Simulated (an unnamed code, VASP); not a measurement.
**Zr2Pd2Se in VASP and in the unnamed code**

```
Zr Pd Se
1.0
     4.08221    0.00000    0.00000
     0.00000    4.08221    0.00000
     0.00000    0.00000   12.78401
Zr Pd Se
4 4 2
Direct
  0.00000 0.00000 0.50000
  0.50000 0.50000 0.50000
  0.00000 0.50000 0.85906
  0.50000 0.00000 0.14094
  0.00000 0.00000 0.00000
  0.50000 0.50000 0.00000
  0.00000 0.50000 0.65397
  0.50000 0.00000 0.34603
  0.00000 0.50000 0.32566
  0.50000 0.00000 0.67434
```

Change from the starting cell: species swapped into the BaSb2Pd2 type (P4/nmm, No. 129).

Alike in both runs: functional PBE; k mesh 8 × 8 × 4; occupations gaussian, width 0.1 eV; no spin polarisation.

The unnamed code relaxed the structure, and its values are those at the end. VASP's run is a single point on that final structure, the one shown.

|  | VASP | unnamed code |
| --- | --- | --- |
| version | VASP 6.6.1 | unnamed code |
| potentials or method | VASP PAW PBE potentials, release 64 (Zr_sv, Pd, Se) | scalar-relativistic, plane waves, PAW |
| plane-wave cutoff (eV) | 520 | 420 |
| valence electrons in the cell | 100 | 152 |

```csv
,VASP,unnamed code,unnamed code less VASP
gap on the k mesh at the Fermi level (eV),none,none,-
pressure (GPa),0.0,0.0,-0.02
rms of the force components (eV/Å),0.013,0.001,-0.0117
```

A gap of «none» marks a metal or a gap that the smearing closes. With one functional, cell and mesh, what is left measures potentials, basis and numerics. VASP's potentials hold 100 valence electrons a cell and the unnamed code's 152, so a difference there can come from the potentials and not from the codes.

Run times:

- unnamed code: 42 min of wall time on 1 thread of an Intel Xeon at 2.5 GHz (Skylake/Cascade Lake), started by `dft run input.yaml --threads 1 --pin off --max-ram 2560MiB --backend cpu --events-out ev --progress --plain --runs-dir out`.

Each time is that of a single run on a shared host, so it is rough. The unnamed code's time covers its whole relaxation, of 17 steps. The unnamed code was a development build.
